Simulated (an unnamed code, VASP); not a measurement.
Ti6C: VASP beside the unnamed code

```
CELL_PARAMETERS angstrom
5.76917 0.00000 0.00000
0.00000 5.76917 0.00000
0.00000 0.00000 5.76917
ATOMIC_POSITIONS crystal
Ti 0.16945 0.50000 0.50000
Ti 0.50000 0.16945 0.50000
Ti 0.83055 0.50000 0.50000
Ti 0.50000 0.83055 0.50000
Ti 0.50000 0.50000 0.16945
Ti 0.50000 0.50000 0.83055
C 0.00000 0.00000 0.00000
```

Change from the starting cell: species swapped into the YbB6 type (Pm-3m, No. 221).

Alike in both runs: task relaxation of cell and atoms; functional PBE; k mesh 8 × 8 × 8; occupations gaussian, width 0.1 eV; no spin polarisation.

```csv
,VASP,unnamed code
version,VASP 6.6.1,unnamed code
potentials or method,"VASP PAW PBE potentials, release 64 (Ti_sv, C), cutoff 600 eV","scalar-relativistic, plane waves, PAW"
valence electrons in the cell,76,76
```

VASP gave:

* gap on the k mesh at the Fermi level, each at its own relaxed structure (eV): none
* relaxed volume (Å³/atom): 36.59
* relaxed length of the cell vector where the two differ most in proportion (Å): 6.351

Task: Which values does the unnamed code return?

Result: gap on the k mesh at the Fermi level, each at its own relaxed structure (eV): none; relaxed volume (Å³/atom): 27.66; relaxed length of the cell vector where the two differ most in proportion (Å): 5.785.

A gap of «none» marks a metal or a gap that the smearing closes. One of these differences is far larger than is usual between the two programs; its cause wasn't traced.

Noted on VASP's run: the volume moved by over 15 %.

Cost of the runs:

- unnamed code: 137 s of wall time on 1 thread of an Arm Neoverse V1, started by `dft run input.yaml --threads 1 --pin off --max-ram 2048MiB --backend cpu --events-out ev --progress --plain --runs-dir out`.

Each time is that of a single run on a shared host, so it is rough. The unnamed code's time covers its whole relaxation, of 6 steps. The unnamed code was a development build.
